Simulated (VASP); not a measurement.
Here is a VASP 6.6.1 calculation.

File INCAR:

```
PREC = Accurate
ENCUT = 600
EDIFF = 1E-6
ISMEAR = 0
SIGMA = 0.02
LREAL = False
LASPH = True
NELM = 100
ALGO = Normal
ISIF = 3
LWAVE = False
LCHARG = False
GGA = PE
IBRION = 2
NSW = 100
EDIFFG = -0.01
```

Contents of KPOINTS:

```
Automatic mesh
0
Gamma
  6 6 6
```

POSCAR

```
Be2C
1.0
   -3.3028000000      3.3028000000      3.3028000000
    3.3028000000     -3.3028000000      3.3028000000
    3.3028000000      3.3028000000     -3.3028000000
Be C
6 3
Direct
    0.5000000000      0.7500000000      0.2500000000
    0.5000000000      0.2500000000      0.7500000000
    0.2500000000      0.7500000000      0.5000000000
    0.7500000000      0.2500000000      0.5000000000
    0.2500000000      0.5000000000      0.7500000000
    0.7500000000      0.5000000000      0.2500000000
    0.5000000000      0.0000000000      0.5000000000
    0.5000000000      0.5000000000      0.0000000000
    0.0000000000      0.5000000000      0.5000000000
```

Potentials or basis: VASP PAW PBE potentials, release 64 (Be, C).

Launch:

```bash
$ cat potpaw_PBE.64/Be/POTCAR potpaw_PBE.64/C/POTCAR > POTCAR
$ mpirun -np 1 vasp_std > vasp.out
```

Problem. Estimate the space group after relaxing (to 0.1 Å).

Solution. Im-3m (No. 229).

Problem. Predict the relaxed cell.

Solution. a = 5.679 Å, b = 5.679 Å, c = 5.679 Å, α = 109.47°, β = 109.47°, γ = 109.47°.

Problem. Predict the band gap on the k mesh.

Solution. 1.33 eV (least direct gap 1.71 eV).

Step by step:
```csv
step,energy change (eV),largest force (eV/Å),pressure (GPa),volume (Å³)
1,0.0000,0.0000,-1.63,144.11
2,-0.0159,0.0000,0.16,140.74
3,-0.0160,0.0000,0.00,141.02
```

A k mesh can miss the band edges.

The PBE cell relaxation behind this (9 atoms in its input) took 83 s on one MPI rank of Intel Xeon 6975P-C (Granite Rapids). The host was shared, so the time is rough.
